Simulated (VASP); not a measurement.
# LiW (Fm-3m) in VASP: single point with r2SCAN

Aim: the single point of LiW with r2SCAN.

All numbers are computed with VASP 6.6.1; they aren't measurements. Logs are shortened: lines on timing, memory, paths and dates and some standing lists are left out, and cuts for length are marked.

## 1. The cell of the first run

The structure is cubic, space group Fm-3m (No. 225). Conventional cell: a = 4.659 Å, b = 4.659 Å, c = 4.659 Å, α = 90.00°, β = 90.00°, γ = 90.00°. Li (site symmetry m-3m) has 6 W at 2.33 Å within 3.1 Å. Within 3.1 Å of W (site symmetry m-3m) lie 6 Li at 2.33 Å.

## 2. Single point, r2SCAN, collinear spin

POSCAR

```
LiW
1.0
    0.0000000000      2.3296430000      2.3296430000
    2.3296430000      0.0000000000      2.3296430000
    2.3296430000      2.3296430000      0.0000000000
Li W
1 1
Direct
    0.0000000000      0.0000000000      0.0000000000
    0.5000000000      0.5000000000      0.5000000000
```

INCAR.step1

```
ALGO = Normal
EDIFF = 1E-5
ENCUT = 830
GGA = PE
GGA_COMPAT = False
ISMEAR = 1
ISPIN = 2
LASPH = True
LCHARG = False
LMAXMIX = 4
LREAL = False
LWAVE = True
MAGMOM = 0.06 0.26
NBANDS = 20
NELM = 200
PREC = Accurate
SIGMA = 0.0169
```

INCAR.step2

```
ALGO = Normal
EDIFF = 1E-6
ENCUT = 830
GGA_COMPAT = False
ISIF = 2
ISMEAR = 1
ISPIN = 2
ISTART = 1
LASPH = True
LCHARG = True
LELF = True
LMAXMIX = 4
LMIXTAU = True
LORBIT = 11
LREAL = False
LVHAR = True
LWAVE = False
MAGMOM = 0.06 0.26
METAGGA = R2SCAN
NBANDS = 20
NELM = 200
PREC = Accurate
SIGMA = 0.0169
```

KPOINTS

```
k-points
0
Gamma
  7 7 7
```

Potentials or basis: VASP PAW PBE potentials, release 64 (Li_sv, W_sv).

Launch:

```sh
$ cat potpaw_PBE.64/Li_sv/POTCAR potpaw_PBE.64/W_sv/POTCAR > POTCAR
$ cp INCAR.step1 INCAR
$ mpirun -np 1 vasp_std > vasp.out
$ cp INCAR.step2 INCAR
$ mpirun -np 1 vasp_std > vasp.out
```

OUTCAR:

```text
EDIFF = 1E-6
   ENCUT = 830
   ISIF = 2
   ISMEAR = 1
   ISPIN = 2
   ISTART = 1
   LASPH = True
   LORBIT = 11
   LREAL = False
   METAGGA = R2SCAN
   NELM = 200
   PREC = Accurate

 ion  position               nearest neighbor table
   1  0.000  0.000  0.000-   2 2.33   2 2.33   2 2.33   2 2.33   2 2.33   2 2.33
   2  0.500  0.500  0.500-   1 2.33   1 2.33   1 2.33   1 2.33   1 2.33   1 2.33

  LATTYP: Found a face centered cubic cell.
 ALAT       =     4.6592860000

  Lattice vectors:

 A1 = (   0.0000000000,   2.3296430000,   2.3296430000)
 A2 = (   2.3296430000,   0.0000000000,   2.3296430000)
 A3 = (   2.3296430000,   2.3296430000,   0.0000000000)

Analysis of symmetry for initial positions (statically):
=====================================================================
 Subroutine PRICEL returns:
 Original cell was already a primitive cell.

 Routine SETGRP: Setting up the symmetry group for a
 face centered cubic supercell.

 Subroutine GETGRP returns: Found 48 space group operations
 (whereof 48 operations were pure point group operations)
 out of a pool of 48 trial point group operations.

The static configuration has the point symmetry O_h .

Analysis of symmetry for dynamics (positions and initial velocities):
=====================================================================
 Subroutine PRICEL returns:
 Original cell was already a primitive cell.

 Routine SETGRP: Setting up the symmetry group for a
 face centered cubic supercell.

 Subroutine GETGRP returns: Found 48 space group operations
 (whereof 48 operations were pure point group operations)
 out of a pool of 48 trial point group operations.

The dynamic configuration has the point symmetry O_h .

Analysis of structural, dynamic, and magnetic symmetry:
=====================================================================
 Subroutine PRICEL returns:
 Original cell was already a primitive cell.

 Routine SETGRP: Setting up the symmetry group for a
 face centered cubic supercell.

 Subroutine GETGRP returns: Found 48 space group operations
 (whereof 48 operations were pure point group operations)
 out of a pool of 48 trial point group operations.

The overall configuration has the point symmetry O_h .

 Subroutine INISYM returns: Found 48 space group operations
 (whereof 48 operations are pure point group operations),
 and found     1 'primitive' translations

----------------------------------------------------------------------------------------

                                     Primitive cell

  volume of cell :      25.2870

  direct lattice vectors                    reciprocal lattice vectors
     0.000000000  2.329643000  2.329643000    -0.214625159  0.214625159  0.214625159
     2.329643000  0.000000000  2.329643000     0.214625159 -0.214625159  0.214625159
     2.329643000  2.329643000  0.000000000     0.214625159  0.214625159 -0.214625159

  length of vectors
     3.294612726  3.294612726  3.294612726     0.371741680  0.371741680  0.371741680

  position of ions in fractional coordinates (direct lattice)
     0.000000000  0.000000000  0.000000000
     0.500000000  0.500000000  0.500000000

  ion indices of the primitive-cell ions
   primitive index   ion index
                 1           1
                 2           2

----------------------------------------------------------------------------------------

 KPOINTS: k-points

Automatic generation of k-mesh.
 Grid dimensions read from file:
 generate k-points for:    7    7    7

 Generating k-lattice:

  Cartesian coordinates                     Fractional coordinates (reciprocal lattice)
    -0.030660737  0.030660737  0.030660737     0.142857143  0.000000000  0.000000000
     0.030660737 -0.030660737  0.030660737     0.000000000  0.142857143  0.000000000
     0.030660737  0.030660737 -0.030660737     0.000000000  0.000000000  0.142857143

  Length of vectors
     0.053105954  0.053105954  0.053105954

  Shift w.r.t. Gamma in fractional coordinates (k-lattice)
     0.000000000  0.000000000  0.000000000

 Subroutine IBZKPT returns following result:
 ===========================================

 Found     20 irreducible k-points:

 Following reciprocal coordinates:
            Coordinates               Weight
  0.000000  0.000000  0.000000      1.000000
  0.142857  0.000000  0.000000      8.000000
  0.285714  0.000000  0.000000      8.000000
  0.428571  0.000000  0.000000      8.000000
  0.142857  0.142857  0.000000      6.000000
  0.285714  0.142857  0.000000     24.000000
[... 12 lines left out ...]
 -0.428571  0.428571  0.142857     24.000000
 -0.285714  0.428571  0.142857     24.000000
   k-points           NKPTS =     20   k-points in BZ     NKDIM =     20   number of bands    NBANDS=     20
   number of dos      NEDOS =    301   number of ions     NIONS =      2
   total plane-waves  NPLWV =  32768
   dimension x,y,z NGX =    32 NGY =   32 NGZ =   32
   dimension x,y,z NGXF=    64 NGYF=   64 NGZF=   64
   ions per type =               1   1
   NGX,Y,Z   is equivalent  to a cutoff of  16.15, 16.15, 16.15 a.u.
   NGXF,Y,Z  is equivalent  to a cutoff of  32.29, 32.29, 32.29 a.u.
 SYSTEM =  unknown system
   PREC   = accura    normal or accurate (medium, high low for compatibility)
   ISTART =      1    job   : 0-new  1-cont  2-samecut
   ICHARG =      0    charge: 1-file 2-atom 10-const
   ISPIN  =      2    spin polarized calculation?
   LNONCOLLINEAR =      F non collinear calculations
   LSORBIT =      F    spin-orbit coupling
   LASPH  =      T    aspherical Exc in radial PAW
   ENCUT  =  830.0 eV  61.00 Ry    7.81 a.u.   7.74  7.74  7.74*2*pi/ulx,y,z
   NELM   =    200;   NELMIN=  2; NELMDL=  0     # of ELM steps
   EDIFF  = 0.1E-05   stopping-criterion for ELM
   LREAL  =      F    real-space projection
   EDIFFG = 0.1E-04   stopping-criterion for IOM
   NSW    =      0    number of steps for IOM
   IBRION =     -1    ionic relax: 0-MD 1-quasi-New 2-CG
   NFREE  =      0    steps in history (QN), initial steepest desc. (CG)
   ISIF   =      2    stress and relaxation
   ISYM   =      2    0-nonsym 1-usesym 2-fastsym
   POTIM  = 0.5000    time-step for ionic-motion
   TEBEG  =    0.0;   TEEND  =   0.0 temperature during run
   PSTRESS=    0.0 pullay stress
   NELECT =      17.0000    total number of electrons
   NUPDOWN=      -1.0000    fix difference up-down
   EMIN   =  10.00;   EMAX   =-10.00  energy-range for DOS
   EFERMI =   0.00;   METHOD = LEGACY
   ISMEAR =     1;   SIGMA  =   0.02  broadening in eV -4-tet -1-fermi 0-gaus
   EFERMI_NEDOS =   21; number of points for ismear=-14 and -15
   IALGO  =     38    algorithm
   IMIX   =      4    mixing-type and parameters
     AMIX     =   0.40;   BMIX     =  1.00
     AMIX_MAG =   1.60;   BMIX_MAG =  1.00
  volume/ion in A,a.u.               =      12.64        85.32
  Fermi-wavevector in a.u.,A,eV,Ry     =   1.434141  2.710133 27.983913  2.056760
  Thomas-Fermi vector in A             =   2.553582
   LORBIT       =     11    0 simple, 1 ext, 2 COOP (PROOUT), +10 PAW based schemes
   METAGGA = R2SCAN    functional components
   LHFCALC =     F    Hartree Fock is set to
   AEXX    =    0.0000 exact exchange contribution
   IVDW    =     0    specifies the selected vdW correction
   LEPSILON=     F    determine dielectric tensor
   LRPA    =     F    only Hartree local field effects (RPA)
 spin polarized calculation
 Methfessel and Paxton  Order N= 1 SIGMA  =   0.02
  energy-cutoff  :      830.00
  volume of cell :       25.29
 maximum number of plane-waves:      1392
   NGX = 15   NGY = 15   NGZ = 15

 number of electron      17.0000000 magnetization      -0.0262652

 Free energy of the ion-electron system (eV)
  ---------------------------------------------------
  ext. energy  EPLUGINS =         0.00000000
  ---------------------------------------------------
  free energy    TOTEN  =       -50.02443508 eV

  energy without entropy =      -50.02437687  energy(sigma->0) =      -50.02441568

 E-fermi :   7.2835     XC(G=0): -13.1029

 val. band max:        7.2782155141   @ k =  -0.1429   0.1429   0.0000
 cond. band min:       7.3263683168   @ k =  -0.1429   0.1429   0.0000
 fundamental gap:      0.0481528027
 Fermi energy:         7.2834893415

 spin component 1

 k-point     1 :       0.0000    0.0000    0.0000
  band No.  band energies     occupation
      1     -68.0906      1.00000
      2     -38.4860      1.00000
      3     -31.4975      1.00000
      4     -31.4975      1.00000
      5     -31.4975      1.00000
      6       0.4104      1.00000
[... 12 lines left out ...]
     19      32.5583      0.00000
     20      32.5583      0.00000

 k-point     2 :       0.1429    0.0000    0.0000
  band No.  band energies     occupation
      1     -68.0873      1.00000
      2     -38.4908      1.00000
      3     -31.5416      1.00000
      4     -31.5053      1.00000
      5     -31.5053      1.00000
      6       0.8720      1.00000
[... 12 lines left out ...]
     19      33.0043      0.00000
     20      33.0043      0.00000
[... 372 lines left out ...]
      2     -38.4868      1.00000
      3     -31.7359      1.00000
      4     -31.6362      1.00000
      5     -31.5905      1.00000
      6       4.8402      1.00000
[... 12 lines left out ...]
     19      31.0522      0.00000
     20      32.9336      0.00000

 k-point    20 :      -0.2857    0.4286    0.1429
  band No.  band energies     occupation
      1     -68.0677      1.00000
      2     -38.4901      1.00000
      3     -31.7070      1.00000
      4     -31.6754      1.00000
      5     -31.5836      1.00000
      6       4.7403      1.00000
[... 12 lines left out ...]
     19      32.3442      0.00000
     20      32.7082      0.00000
 Fermi energy:         7.2834893415

 spin component 2

 k-point     1 :       0.0000    0.0000    0.0000
  band No.  band energies     occupation
      1     -68.0998      1.00000
      2     -38.4510      1.00000
      3     -31.5116      1.00000
      4     -31.5116      1.00000
      5     -31.5116      1.00000
      6       0.3892      1.00000
[... 12 lines left out ...]
     19      32.5537      0.00000
     20      32.5537      0.00000

 k-point     2 :       0.1429    0.0000    0.0000
  band No.  band energies     occupation
      1     -68.0965      1.00000
      2     -38.4559      1.00000
      3     -31.5555      1.00000
      4     -31.5194      1.00000
      5     -31.5194      1.00000
      6       0.8517      1.00000
[... 12 lines left out ...]
     19      32.9967      0.00000
     20      32.9967      0.00000
[... 373 lines left out ...]
      3     -31.7498      1.00000
      4     -31.6503      1.00000
      5     -31.6045      1.00000
      6       4.8426      1.00000
[... 12 lines left out ...]
     19      31.0192      0.00000
     20      32.8815      0.00000

 k-point    20 :      -0.2857    0.4286    0.1429
  band No.  band energies     occupation
      1     -68.0769      1.00000
      2     -38.4554      1.00000
      3     -31.7210      1.00000
      4     -31.6893      1.00000
      5     -31.5975      1.00000
      6       4.7347      1.00000
[... 12 lines left out ...]
     19      32.2803      0.00000
     20      32.6676      0.00000

------------------------ aborting loop because EDIFF is reached ----------------------------------------

  FORCE on cell =-STRESS in cart. coord.  units (eV):
  Direction    XX          YY          ZZ          XY          YZ          ZX
  --------------------------------------------------------------------------------------
  -------------------------------------------------------------------------------------
  Total        1.2879480      1.2879480      1.2879480     -0.0000000     -0.0000000      0.0000000
  in kB       81.6038780     81.6038780     81.6038780     -0.0000000     -0.0000000      0.0000000
  external PRESSURE =      81.6038780 kB  Pullay stress =       0.0000000 kB

 VOLUME and BASIS-vectors are now :
 -----------------------------------------------------------------------------
  energy-cutoff  :      830.00
  volume of cell :       25.29
      direct lattice vectors                 reciprocal lattice vectors
     0.000000000  2.329643000  2.329643000    -0.214625159  0.214625159  0.214625159
     2.329643000  0.000000000  2.329643000     0.214625159 -0.214625159  0.214625159
     2.329643000  2.329643000  0.000000000     0.214625159  0.214625159 -0.214625159

 POSITION                                       TOTAL-FORCE (eV/Angst)
 -----------------------------------------------------------------------------------
      0.00000      0.00000      0.00000        -0.000000      0.000000      0.000000
      2.32964      2.32964      2.32964         0.000000     -0.000000      0.000000
 -----------------------------------------------------------------------------------
    total drift:                               -0.000000     -0.000000      0.000000

  FREE ENERGIE OF THE ION-ELECTRON SYSTEM (eV)
  ---------------------------------------------------
  free  energy   TOTEN  =       -50.0244350773 eV

  energy  without entropy=      -50.0243768734  energy(sigma->0) =      -50.02441568

 total charge

# of ion       s       p       d       tot
------------------------------------------
    1        2.108   0.166   0.000   2.274
    2        2.365   6.191   3.297  11.852
--------------------------------------------------
tot          4.472   6.357   3.297  14.127

 magnetization (x)

# of ion       s       p       d       tot
------------------------------------------
    1       -0.001  -0.006   0.000  -0.007
    2       -0.000   0.000  -0.019  -0.019
--------------------------------------------------
tot         -0.001  -0.006  -0.019  -0.027
```

Run time: 4.8 min. Hardware: 1 thread of Intel Xeon (Emerald Rapids), shared host; peak memory 0.25 GiB.

Results:

```yaml
Free_energy: -50.0244 eV
Pressure: 8.2 GPa
Net_moment: -0.03 μB per cell
Valence_electrons_inside_the_program's_atomic_spheres: Li 2.27; W 11.85
```

Levels at points of the mesh, in eV from the Fermi level:
Spin up:
```tsv
k point	band 5	band 6	band 7	band 8	band 9	band 10	band 11	band 12
(0.00, 0.00, 0.00)	-38.78	-6.87	-0.21	-0.21	-0.21	1.18	1.18	10.79
```
Spin down:
```tsv
k point	band 5	band 6	band 7	band 8	band 9	band 10	band 11	band 12
(0.00, 0.00, 0.00)	-38.80	-6.89	-0.21	-0.21	-0.21	1.13	1.13	10.73
```

Caveat: the cell stands under pressure; the PAW data sets were made with another functional, which shifts forces and pressure a little; spin-orbit coupling is left out, which moves the levels of the heavy elements.
